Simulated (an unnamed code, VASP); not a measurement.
One calculation of SiS2, two programs

```
CELL_PARAMETERS angstrom
-2.75003 2.75003 4.30420
2.75003 -2.75003 4.30420
2.75003 2.75003 -4.30420
ATOMIC_POSITIONS crystal
Si 0.00000 0.00000 0.00000
Si 0.75000 0.25000 0.50000
S 0.37500 0.35029 0.47529
S 0.64971 0.12500 0.02471
S 0.87500 0.89971 0.52471
S 0.10029 0.62500 0.97529
```

Alike in both runs: task single point; functional PBEsol; k mesh 6 × 6 × 6; occupations gaussian, width 0.02 eV; no spin polarisation.

|  | VASP | unnamed code |
| --- | --- | --- |
| version | VASP 6.6.1 | unnamed code |
| potentials or method | VASP PAW PBE potentials, release 64 (Si, S), cutoff 500 eV | scalar-relativistic, plane waves, PAW |
| valence electrons in the cell | 32 | 32 |

```csv
,VASP,unnamed code,unnamed code less VASP
gap on the k mesh at the Fermi level (eV),2.92,2.90,-0.021
least direct gap on the mesh (eV),3.02,3.00,-0.013
```

VASP's potentials were made for PBE, not for PBEsol. With one functional, cell and mesh, what is left measures potentials, basis and numerics.

Cost of the runs:

|  | VASP | unnamed code |
| --- | --- | --- |
| wall time | not given | 15 s |
| run on | 1 core | 1 thread |
| processor | AMD EPYC 7R13 | Arm Neoverse V2 |
| launch command | `mpirun -np 1 vasp_std > vasp.out` | `dft run input.yaml --threads 1 --pin off --max-ram 2560MiB --backend cpu --events-out ev --progress --plain --runs-dir out` |

Each run was timed once on a host shared with other jobs, which can slow it. A run may also have computed things that aren't shown. The unnamed code was a development build.
